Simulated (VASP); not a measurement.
MgO: relaxation of cell and atoms with PBEsol

The system is MgO.

```
Mg O
1.0
     0.00000    2.10713    2.10713
     2.10713    0.00000    2.10713
     2.10713    2.10713    0.00000
Mg O
1 1
Cartesian
  0.0000 0.0000 0.0000
  2.1071 2.1071 2.1071
```

```json
{
 "Program": "VASP 6.6.1",
 "Task": "relaxation of cell and atoms",
 "Functional": "PBEsol",
 "Potentials or basis": "VASP PAW PBE potentials, release 64 (Mg, O)",
 "Cutoff": "600 eV",
 "k mesh": "12 × 12 × 12",
 "Occupations": "gaussian, width 0.01 eV",
 "Spin": "no spin polarisation",
 "Dipole correction": "no",
 "Further INCAR settings": "ALGO = Normal; EDIFF = 1e-07; IBRION = 2; EDIFFG = -0.001; NSW = 80; ISIF = 3"
}
```

```json
{
  "Relaxed volume": "9.31 Å³/atom",
  "Relaxed cell": "a = 2.975 Å, b = 2.975 Å, c = 2.975 Å, α = 60.00°, β = 60.00°, γ = 60.00°",
  "Space group after relaxing (to 0.1 Å)": "Fm-3m (No. 225)",
  "Energy gained by relaxing": "0.1 meV/atom",
  "Ionic steps": "3",
  "Pressure after relaxing": "0.0 GPa",
  "Band gap on the k mesh": "4.66 eV"
}
```

The path:
```tsv
step	energy change (eV)	largest force (eV/Å)	pressure (GPa)	volume (Å³)
1	0.0000	0.0000	-0.73	18.71
2	-0.0002	0.0000	0.25	18.60
3	-0.0002	0.0000	0.00	18.63
```

Final structure:
```
Mg O
1.0
     0.00000    2.10392    2.10392
     2.10392    0.00000    2.10392
     2.10392    2.10392    0.00000
Mg O
1 1
Direct
  0.00000 0.00000 0.00000
  0.50000 0.50000 0.50000
```

Levels at points of the mesh, in eV from the valence-band top:
| k point | band 2 | band 3 | band 4 | band 5 | band 6 | band 7 |
| --- | --- | --- | --- | --- | --- | --- |
| (0.00, 0.00, 0.00) | 0.00 | 0.00 | 0.00 | 4.66 | 15.65 | 15.65 |
| (0.50, 0.00, 0.00) | -4.69 | -0.67 | -0.67 | 7.77 | 12.54 | 16.21 |
| (0.50, 0.50, 0.00) | -4.16 | -1.37 | -1.37 | 8.93 | 9.91 | 13.00 |

It took 25 s on 1 thread of Intel Xeon 8481C, with other jobs on the host, peak memory 0.15 GiB.

Caveat: the PAW data sets were made with another functional, which shifts forces and pressure a little. A k mesh can miss the band edges.
